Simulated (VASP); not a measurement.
**NbTe: single point with PBEsol**

Crystal: NbTe.

```xyz
2
Lattice="3.7030 0.0000 0.0000 -1.8515 3.2069 0.0000 0.0000 0.0000 3.5464" Properties=species:S:1:pos:R:3 pbc="T T T"
Te    1.8515    1.0690    0.0000
Nb    0.0000    0.0000    1.7732
```

```
Program             : VASP 6.6.1
Task                : single point
Functional          : PBEsol
Potentials or basis : VASP PAW PBE potentials, release 64 (Te, Nb_sv)
Cutoff              : 500 eV
k mesh              : 8 × 8 × 7
Occupations         : fermi-dirac, width 0.05 eV
Spin                : no spin polarisation
```

```yaml
Pressure: 0.7 GPa
Band_gap_on_the_k_mesh: zero (an odd number of electrons rules out a gap without spin polarisation)
```

Stress tensor (GPa, compression positive):
```
-1.34  0.00  0.00
 0.00 -1.34  0.00
 0.00  0.00  4.90
```

Levels at points of the mesh, in eV from the Fermi level:
| k point | band 6 | band 7 | band 8 | band 9 | band 10 | band 11 | band 12 | band 13 | band 14 | band 15 |
| --- | --- | --- | --- | --- | --- | --- | --- | --- | --- | --- |
| (0.00, 0.00, 0.00) | -3.53 | -3.53 | -3.18 | -1.91 | 0.18 | 0.18 | 2.62 | 2.62 | 2.89 | 6.13 |
| (0.50, 0.00, 0.00) | -7.42 | -3.66 | -2.86 | -2.82 | -0.12 | 1.15 | 1.36 | 3.40 | 4.18 | 5.99 |

It took 28 s on 1 thread of Intel Xeon 8481C, with other jobs on the host, peak memory 0.17 GiB.

Caveat: the stress differs along the axes, from -1 to 5 GPa; the PAW data sets were made with another functional, which shifts forces and pressure a little; spin-orbit coupling is left out, which moves the levels of the heavy elements; an odd number of electrons without spin polarisation forces a metal; a magnetic or distorted state may lie lower.
